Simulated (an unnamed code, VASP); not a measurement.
## HCN in VASP and in the unnamed code

```
C N H
1.0
     5.36480    0.00000    0.00000
    -2.68240    4.64605    0.00000
     0.00000    0.00000   22.38034
C N H
1 1 1
Direct
  0.00359 0.37917 0.64645
  0.98742 0.59535 0.65259
  0.01727 0.21134 0.67098
```

Alike in both runs: task single point; functional PBE; dispersion D3(BJ); k mesh 4 × 4 × 1; occupations gaussian, width 0.1 eV; no spin polarisation.

```csv
,VASP,unnamed code
version,VASP 6.6.1,unnamed code
potentials or method,"VASP PAW PBE potentials, release 64 (C, N, H)","scalar-relativistic, plane waves, PAW"
plane-wave cutoff (eV),520,420
valence electrons in the cell,10,10
```

|  | VASP | unnamed code | unnamed code less VASP |
| --- | --- | --- | --- |
| gap on the k mesh at the Fermi level (eV) | 5.78 | 5.78 | 0.000 |
| rms of the force components (eV/Å) | 2.361 | 2.464 | +0.1025 |

Atom by atom the forces differ by 0.108 eV/Å (rms over components).

Noted on VASP's run: the standard files for N, O and F lose accuracy on very short bonds.

How long it took:

|  | VASP | unnamed code |
| --- | --- | --- |
| wall time | not given | 1.8 s |
| run on | 1 core | 4 threads |
| processor | AMD EPYC 9R14 (Zen 4) | Arm Neoverse V2 |
| launch command | `mpirun -np 1 vasp_std > vasp.out` | `dft run input.yaml --threads 4 --pin off --max-ram 10240MiB --backend cpu --events-out ev --progress --plain --runs-dir out` |

Each time is that of a single run on a host shared with other jobs, which can slow it. A run may also have computed things that aren't shown. The unnamed code was a development build. These times show the scale of the cost.
